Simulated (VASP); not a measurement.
Write the native input for VASP 6.6.1 that does the following.

```
Task                   : single point
Functional             : PBE
Potentials or basis    : VASP PAW PBE potentials, release 64 (Mg, O, Sr_sv)
Cutoff                 : 520 eV
k mesh                 : 8 × 8 × 8
Occupations            : gaussian, width 0.01 eV
Spin                   : no spin polarisation
Dipole correction      : no
Further INCAR settings : ALGO = Normal; EDIFF = 1e-07; NBANDS = 25
```

The structure of SrMg2O3 lies in POSCAR:

```
SrMg2O3
1.0
   -1.6640651508      1.6640651508      6.7650285803
    1.6640651508     -1.6640651508      6.7650285803
    1.6640651508      1.6640651508     -6.7650285803
Mg O Sr
2 3 1
Direct
    0.8250995662      0.8250995662      0.0000000000
    0.1749004338      0.1749004338      0.0000000000
    0.6785132757      0.6785132757      0.0000000000
    0.0000000000      0.0000000000      0.0000000000
    0.3214867243      0.3214867243      0.0000000000
    0.5000000000      0.5000000000      0.0000000000
```

These files were run (other wordings do the same):

INCAR

```
SYSTEM = SrMg2O3
PREC     = Accurate       ! precision mode
ENCUT    = 520            ! plane-wave cutoff, eV
EDIFF    = 1E-7           ! SCF threshold, eV
ISMEAR   = 0              ! smearing method
SIGMA    = 0.01           ! smearing width, eV
LREAL    = .False.        ! projectors in reciprocal space
LASPH    = .True.         ! aspherical terms in the spheres
NELM     = 80             ! most SCF steps
ALGO     = Normal         ! electronic algorithm
ISIF     = 2              ! what is computed and relaxed
LWAVE    = .False.        ! write WAVECAR
LCHARG   = .False.        ! write CHGCAR
GGA      = PE             ! functional
NBANDS   = 25             ! bands
```

KPOINTS

```
regular mesh
0
Gamma
  8 8 8
  0 0 0
```

Potentials or basis: VASP PAW PBE potentials, release 64 (Mg, O, Sr_sv).

Launch:

```bash
$ cat potpaw_PBE.64/Mg/POTCAR potpaw_PBE.64/O/POTCAR potpaw_PBE.64/Sr_sv/POTCAR > POTCAR
$ mpirun -np 1 vasp_std > vasp.out
```

It gave:

The pressure is 4.0 GPa, the largest force is 0.129 eV/Å and the band gap on the k mesh is 2.42 eV (least direct gap 2.58 eV).

Caveat: the cell stands under pressure.

Wall time 5.3 min on 1 thread of Intel(R) Xeon(R) Platinum 8488C (Sapphire Rapids), with other jobs on the host, peak memory 0.44 GiB.
